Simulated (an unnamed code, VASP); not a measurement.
# One calculation of Sr, two programs

```
CELL_PARAMETERS angstrom
6.63793 0.00000 0.00000
-3.31897 5.74862 0.00000
0.00000 0.00000 3.95965
ATOMIC_POSITIONS crystal
Sr 0.00000 0.00000 0.00000
Sr 0.33333 0.66667 0.50000
Sr 0.66667 0.33333 0.50000
```

Alike in both runs: task single point; functional PBEsol; k mesh 6 × 6 × 9; occupations fermi-dirac, width 0.1 eV; no spin polarisation.

|  | VASP | unnamed code |
| --- | --- | --- |
| version | VASP 6.6.1 | unnamed code |
| potentials or method | VASP PAW PBE potentials, release 64 (Sr_sv) | plane waves (420 eV) with PAW, scalar-relativistic |
| plane-wave cutoff (eV) | 520 | 420 |
| valence electrons in the cell | 30 | 30 |

VASP gave:

| Quantity | Value |
| --- | --- |
| pressure (GPa) | 0.5 |
| traceless stress, the component that is largest in VASP (GPa) | -0.09 |

Task: Estimate the unnamed code's values.

Result: Pressure (GPa): 0.5; traceless stress, the component that is largest in VASP (GPa): -0.08.

VASP's potentials were made for PBE, not for PBEsol, and the unnamed code warns of the same on its side. The functional is the same, so the differences come from potentials, cutoffs and numerics.
